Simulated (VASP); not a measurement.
Here is a VASP 6.6.1 calculation.

POSCAR

```
SnO2
1.0
    3.0314776121      0.0000000000      0.0000000000
   -1.5157388060      2.6253366231      0.0000000000
    0.0000000000      0.0000000000     28.8864204808
Sn O
1 2
Direct
    0.3333333333      0.6666666667      0.3115650832
    0.6666666667      0.3333333333      0.3534861056
    0.6666666667      0.3333333333      0.2696440608
```

File INCAR.step1:

```
SYSTEM = SnO2
ALGO     = Normal         ! electronic algorithm
DIPOL    = 0.5 0.5 0.312
EDIFF    = 1E-4           ! SCF threshold, eV
ENCUT    = 520            ! plane-wave cutoff, eV
GGA      = PE             ! functional
IDIPOL   = 3            
ISMEAR   = 0              ! smearing method
LASPH    = .True.         ! aspherical terms in the spheres
LCHARG   = .False.        ! write CHGCAR
LDIPOL   = .True.       
LREAL    = .False.        ! projectors in reciprocal space
LWAVE    = .True.         ! write WAVECAR
NBANDS   = 20             ! bands
NELM     = 100            ! most SCF steps
PREC     = Accurate       ! precision mode
SIGMA    = 0.01           ! smearing width, eV
```

File INCAR.step2:

```
SYSTEM = SnO2
ALGO     = Normal         ! electronic algorithm
DIPOL    = 0.5 0.5 0.312
EDIFF    = 1E-7           ! SCF threshold, eV
ENCUT    = 520            ! plane-wave cutoff, eV
IDIPOL   = 3            
ISIF     = 2              ! what is computed and relaxed
ISMEAR   = 0              ! smearing method
ISTART   = 1            
LASPH    = .True.         ! aspherical terms in the spheres
LCHARG   = .False.        ! write CHGCAR
LDIPOL   = .True.       
LMIXTAU  = .True.       
LREAL    = .False.        ! projectors in reciprocal space
LWAVE    = .False.        ! write WAVECAR
METAGGA  = R2SCAN         ! meta-GGA
NBANDS   = 20             ! bands
NELM     = 100            ! most SCF steps
PREC     = Accurate       ! precision mode
SIGMA    = 0.01           ! smearing width, eV
```

KPOINTS

```
k-points
0
Gamma
  12 12 1
  0 0 0
```

Potentials or basis: VASP PAW PBE potentials, release 64 (Sn_d, O).

Command:

```bash
$ cat potpaw_PBE.64/Sn_d/POTCAR potpaw_PBE.64/O/POTCAR > POTCAR
$ cp INCAR.step1 INCAR
$ mpirun -np 1 vasp_std > vasp.out
$ cp INCAR.step2 INCAR
$ mpirun -np 1 vasp_std > vasp.out
```

Q: Predict the band gap on the k mesh.

A: 1.18 eV, indirect (least direct gap 1.95 eV).

Q: Estimate the largest force.

A: 0.117 eV/Å.

Forces on the atoms (eV/Å):
```
Sn   0.000  0.000  0.000
O    0.000  0.000  0.117
O    0.000  0.000 -0.117
```

Caveat: the cell differs from its parent crystal (strain -1.0%); the PAW data sets were made with another functional, which shifts forces and pressure a little; spin-orbit coupling is left out, which moves the levels of the heavy elements.

The r2SCAN single point behind this (3 atoms in its input) took 3.9 min of wall time on one MPI rank of Intel Xeon 6975P-C (Granite Rapids). The host was shared, so the time is rough.
